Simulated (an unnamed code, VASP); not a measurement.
## Two plane-wave programs on MoN2

File INCAR:

```
  ALGO = Normal
  EDIFF = 1E-6
  EDIFFG = -0.005
  ENCUT = 600
  GGA = PE
  IBRION = 2
  ISIF = 3
  ISMEAR = 0
  LASPH = T
  LCHARG = F
  LREAL = F
  LWAVE = F
  NELM = 60
  NSW = 100
  PREC = Accurate
  SIGMA = 0.1
```

The input KPOINTS:

```
k-points
0
Gamma
  8 8 12
```

File POSCAR:

```
MoN2
1.0
    4.3480530000      0.0000000000      0.0000000000
    0.0000000000      4.3480530000      0.0000000000
    0.0000000000      0.0000000000      2.7674600000
Mo N
2 4
Direct
    0.5000000000      0.5000000000      0.0000000000
    0.0000000000      0.0000000000      0.0000000000
    0.8883530000      0.3883530000      0.5000000000
    0.1116470000      0.6116470000      0.5000000000
    0.3883530000      0.1116470000      0.5000000000
    0.6116470000      0.8883530000      0.5000000000
```

Input for the unnamed code:

```yaml
crystal:
  lattice:
    - [4.348053, 0.0, 0.0]
    - [0.0, 4.348053, 0.0]
    - [0.0, 0.0, 2.76746]
  atoms:
    - { symbol: Mo, position: [0.5, 0.5, 0.0] }
    - { symbol: Mo, position: [0.0, 0.0, 0.0] }
    - { symbol: "N", position: [0.888353, 0.388353, 0.5] }
    - { symbol: "N", position: [0.111647, 0.611647, 0.5] }
    - { symbol: "N", position: [0.388353, 0.111647, 0.5] }
    - { symbol: "N", position: [0.611647, 0.888353, 0.5] }
basis:
  ecutwfc: 420
kpoints:
  mp_grid: { grid: [8, 8, 12] }
hamiltonian:
  xc: pbe
scf:
  occupations: { method: gaussian, width: 0.1 }
output:
  forces: true
  stress: true
  eigenvalues: true
relax:
  adjacent_minimum: "off"
  f_tol: 0.005
  max_steps: 80
  cell: { stress_tol: 0.05 }
```

Alike in both runs: task relaxation of cell and atoms; functional PBE; k mesh 8 × 8 × 12; occupations gaussian, width 0.1 eV; no spin polarisation.

|  | VASP | unnamed code |
| --- | --- | --- |
| version | VASP 6.6.1 | unnamed code |
| potentials or method | VASP PAW PBE potentials, release 64 (Mo_sv, N) | scalar-relativistic, plane waves, PAW |
| plane-wave cutoff (eV) | 600 | 420 |
| valence electrons in the cell | 48 | 48 |

VASP gave:

```
gap on the k mesh at the Fermi level, each at its own relaxed structure (eV)  : none
relaxed volume (Å³/atom)                                                      : 8.61
relaxed length of the cell vector where the two differ most in proportion (Å) : 2.753
```

Task: Estimate the unnamed code's values.

Result: gap on the k mesh at the Fermi level, each at its own relaxed structure (eV): none; relaxed volume (Å³/atom): 8.61; relaxed length of the cell vector where the two differ most in proportion (Å): 2.752.

A gap of «none» marks a metal or a gap that the smearing closes.

How long it took:

|  | unnamed code | VASP |
| --- | --- | --- |
| wall time | 38 s | not given |
| run on | 1 thread | 1 core |
| processor | Intel Xeon 6975P-C (Granite Rapids) | Intel Xeon 6975P-C (Granite Rapids) |
| launch command | `dft run input.yaml --threads 1 --pin off --max-ram 2560MiB --backend cpu --events-out ev --progress --plain --runs-dir out` | `mpirun -np 1 vasp_std > vasp.out` |

Each run was timed once on a shared host, so it is rough. The unnamed code's time covers its whole relaxation, of 8 steps. The unnamed code was a development build.
